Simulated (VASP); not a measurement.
# GaN: single point with PBE

GaN:

```
Ga N
1.0
     3.18000    0.00000    0.00000
    -1.59000    2.75396    0.00000
     0.00000    0.00000    5.16600
Ga N
2 2
Direct
  0.33333 0.66667 0.00000
  0.66667 0.33333 0.50000
  0.33333 0.66667 0.37500
  0.66667 0.33333 0.87500
```

```yaml
Program: VASP 6.6.1
Task: single point
Functional: PBE
Potentials_or_basis: VASP PAW PBE potentials, release 64 (Ga_d, N)
Cutoff: 600 eV
k_mesh: 6 × 6 × 4
Occupations: gaussian, width 0.01 eV
Spin: no spin polarisation
```

The pressure is 7.2 GPa. The largest force is 0.135 eV/Å. The band gap on the k mesh is 1.97 eV.

Forces in eV/Å, atoms in the order of the input:
```
Ga   0.000  0.000 -0.135
Ga   0.000  0.000 -0.135
N    0.000  0.000  0.135
N    0.000  0.000  0.135
```

Stress tensor (GPa, compression positive):
```
6.47 0.00 0.00
0.00 6.47 0.00
0.00 0.00 8.58
```

Levels at points of the mesh, in eV from the valence-band top:
```csv
k point,band 14,band 15,band 16,band 17,band 18,band 19,band 20,band 21,band 22,band 23
"(0.00, 0.00, 0.00)",-1.06,-1.06,-0.06,0.00,0.00,1.97,4.30,9.26,9.92,9.92
"(0.50, 0.00, 0.00)",-5.30,-4.28,-2.78,-2.26,-0.99,5.08,5.61,6.07,8.67,10.39
"(0.00, 0.00, 0.50)",-3.87,-0.55,-0.55,-0.55,-0.55,4.29,4.29,8.54,8.54,10.44
"(0.50, 0.00, 0.50)",-6.65,-1.96,-1.96,-1.93,-1.93,4.43,4.43,7.84,7.84,10.03
```

Run time: 62 s on 1 thread of Intel Xeon 8481C, with other jobs on the host, peak memory 0.18 GiB.

Caveat: the cell stands under pressure.
